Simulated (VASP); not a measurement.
Input of a VASP 6.6.1 run:

INCAR

```
SYSTEM = TaS2
ALGO     = Normal         ! electronic algorithm
DIPOL    = 0.5 0.5 0.623
EDIFF    = 1E-6           ! SCF threshold, eV
ENCUT    = 400            ! plane-wave cutoff, eV
GGA      = PS             ! functional
GGA_COMPAT= .False.      
IDIPOL   = 3            
ISIF     = 2              ! what is computed and relaxed
ISMEAR   = 0              ! smearing method
IVDW     = 12             ! dispersion correction
LASPH    = .True.         ! aspherical terms in the spheres
LCHARG   = .False.        ! write CHGCAR
LDIPOL   = .True.       
LREAL    = .False.        ! projectors in reciprocal space
LWAVE    = .False.        ! write WAVECAR
NBANDS   = 18             ! bands
NELM     = 120            ! most SCF steps
NELMDL   = -8           
PREC     = Accurate       ! precision mode
SIGMA    = 0.04           ! smearing width, eV
```

The input KPOINTS:

```
k-points
0
Gamma
  12 12 1
  0 0 0
```

File POSCAR:

```
TaS2
1.0
    3.2573324220      0.0000000000      0.0000000000
   -1.6286662110      2.8209326260      0.0000000000
    0.0000000000      0.0000000000     24.6800000000
S Ta
2 1
Direct
    0.3333333333      0.6666666667      0.5591364679
    0.3333333333      0.6666666667      0.6861160750
    0.0000000000      0.0000000000      0.6223976298
```

Potentials or basis: VASP PAW PBE potentials, release 64 (S, Ta_pv).

The run is started by

```sh
$ cat potpaw_PBE.64/S/POTCAR potpaw_PBE.64/Ta_pv/POTCAR > POTCAR
$ mpirun -np 1 vasp_std > vasp.out
```

Problem. Predict the largest force.

Solution. 0.142 eV/Å.

Problem. Predict the dispersion energy per atom.

Solution. -0.241 eV.

Forces in eV/Å, atoms in the order of the input:
```
S    0.000  0.000 -0.108
S    0.000  0.000 -0.034
Ta   0.000  0.000  0.142
```

Caveat: the PAW data sets were made with another functional, which shifts forces and pressure a little.

Run time: the PBEsol+D3(BJ) single point behind this (3 atoms in its input) took 45 s on one MPI rank of Intel Xeon 6975P-C (Granite Rapids). The host was shared, so the time is rough.
